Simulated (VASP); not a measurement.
A run of VASP 6.6.1:

INCAR

```
SYSTEM = Mg15HO16
ALGO = Normal
EDIFF = 1E-6
ENCUT = 520
GGA = PE
GGA_COMPAT = .False.
ISIF = 2
ISMEAR = -1
LASPH = .True.
LCHARG = .False.
LREAL = Auto
LWAVE = .False.
NBANDS = 86
NELECT = 126.0
NELM = 120
PREC = Accurate
SIGMA = 0.01
```

Contents of KPOINTS:

```
Automatic mesh
0
Gamma
  1 1 1
  0.25 0.25 0.25
```

The input POSCAR:

```
Mg15HO16
1.0
   -4.2543812300      4.2543812300      4.2543812300
    4.2543812300     -4.2543812300      4.2543812300
    4.2543812300      4.2543812300     -4.2543812300
Mg O H
15 16 1
Direct
    0.0010597617     -0.0045209864     -0.0057457816
    0.0045001266      0.2547854146      0.7613036599
    0.0011274037      0.5071927300      0.5058667057
    0.0045244995      0.7435860326      0.2501262643
    0.2491582621     -0.0005337319      0.7501389745
    0.2568905185      0.2514305746      0.5058961143
    0.2522822697      0.7450160182      0.0075807358
    0.4947271889     -0.0124847884      0.4926055173
    0.4932952908      0.2548134938      0.2501337831
    0.4947945995      0.5025985729      0.0076056597
    0.4932563796      0.7435473348      0.7388259238
    0.7496214970     -0.0001548718      0.2500826131
    0.7453070253      0.2513672752     -0.0057126731
    0.7491819066      0.4994663443      0.7501117034
    0.7372363092      0.7450519983      0.4925863945
    0.0003670122      0.0029096275      0.4978607901
    0.0094410696      0.2597342042      0.2501667891
   -0.0126176858      0.4980095362     -0.0102434876
   -0.0007600824      0.7495014658      0.7501195590
    0.2489114743     -0.0006579144      0.2501044048
    0.2477742539      0.2376792917     -0.0101983279
    0.2488652321      0.4992010993      0.7499518495
    0.2477674230      0.7584600959      0.5105270251
    0.5048074374      0.0029263954      0.0023505626
    0.4992085684      0.2494904513      0.7501414865
    0.5081354567      0.4980589833      0.5104911330
    0.5115395698      0.7618400203      0.2501227149
    0.7490459867     -0.0006889385      0.7502091662
    0.7525855278      0.2506350930      0.4978543446
    0.7490850942      0.4992676012      0.2501301974
    0.7525959583      0.7550976196      0.0022979392
    0.1255080257      0.3755815861      0.2498771979
```

Potentials or basis: VASP PAW PBE potentials, release 64 (Mg, O, H).

Run with:

```sh
$ cat potpaw_PBE.64/Mg/POTCAR potpaw_PBE.64/O/POTCAR potpaw_PBE.64/H/POTCAR > POTCAR
$ mpirun -np 1 vasp_std > vasp.out
```

Hardware: 1 thread of Intel Xeon 8481C (shared host).

Q: Estimate the wall time of this run.

A: It took 4 min on 1 thread of Intel Xeon 8481C, on a shared host, peak memory 0.42 GiB. Counts: scf iterations 32, k points 1.
